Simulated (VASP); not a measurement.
Set up this calculation in VASP 6.6.1, as the native input.

| Item | Value |
| --- | --- |
| Task | single point |
| Functional | PBE |
| Potentials or basis | VASP PAW PBE potentials, release 64 (Li_sv, P) |
| Cutoff | 520 eV |
| k mesh | 3 × 3 × 4 |
| Occupations | gaussian, width 0.1 eV |
| Spin | no spin polarisation |
| Dipole correction | no |
| Further INCAR settings | LREAL = Auto; ALGO = Fast; EDIFF = 1e-06; NBANDS = 50 |

The structure of LiP3 lies in POSCAR:

```
LiP3
1.0
    7.9389578001      0.0000000000      0.0000000000
   -3.9694789000      6.8753391344      0.0000000000
    0.0000000000      0.0000000000      5.1927669161
Li P
4 12
Direct
    0.0000000000      0.0000000000      0.2500000000
    0.3333333333      0.6666666667      0.2500000000
    0.0000000000      0.0000000000      0.7500000000
    0.6666666667      0.3333333333      0.7500000000
    0.1679544817      0.3415875928      0.9661148276
    0.6584124072      0.8263668889      0.9661148276
    0.1736331111     -0.1679544817      0.9661148276
    0.3415875928      0.1736331111      0.0338851724
   -0.1679544817      0.6584124072      0.0338851724
    0.8263668889      0.1679544817      0.0338851724
    0.3415875928      0.1736331111      0.4661148276
   -0.1679544817      0.6584124072      0.4661148276
    0.8263668889      0.1679544817      0.4661148276
    0.1679544817      0.3415875928      0.5338851724
    0.6584124072      0.8263668889      0.5338851724
    0.1736331111     -0.1679544817      0.5338851724
```

These files were run (other wordings do the same):

INCAR

```
ALGO     = Fast           # electronic algorithm
EDIFF    = 1E-6           # SCF threshold, eV
ENCUT    = 520            # plane-wave cutoff, eV
GGA      = PE             # functional
ISIF     = 2              # what is computed and relaxed
ISMEAR   = 0              # smearing method
LASPH    = True           # aspherical terms in the spheres
LCHARG   = True           # write CHGCAR
LELF     = True           # ELF
LREAL    = Auto         
LVHAR    = True         
LWAVE    = False          # write WAVECAR
NBANDS   = 50             # bands
NELM     = 100            # most SCF steps
PREC     = Accurate       # precision mode
SIGMA    = 0.1            # smearing width, eV
```

KPOINTS

```
k-points
0
Gamma
  3 3 4
```

Potentials or basis: VASP PAW PBE potentials, release 64 (Li_sv, P).

Run with:

```console
$ cat potpaw_PBE.64/Li_sv/POTCAR potpaw_PBE.64/P/POTCAR > POTCAR
$ mpirun -np 1 vasp_std > vasp.out
```

It gave:

* Largest force: 0.032 eV/Å
* Band gap on the k mesh: zero (bands 36 and 37 overlap by 1.19 eV)

Wall time 9.1 min on 1 thread of Oxide Virtual Turin-like Processor (shared host), peak memory 0.34 GiB.
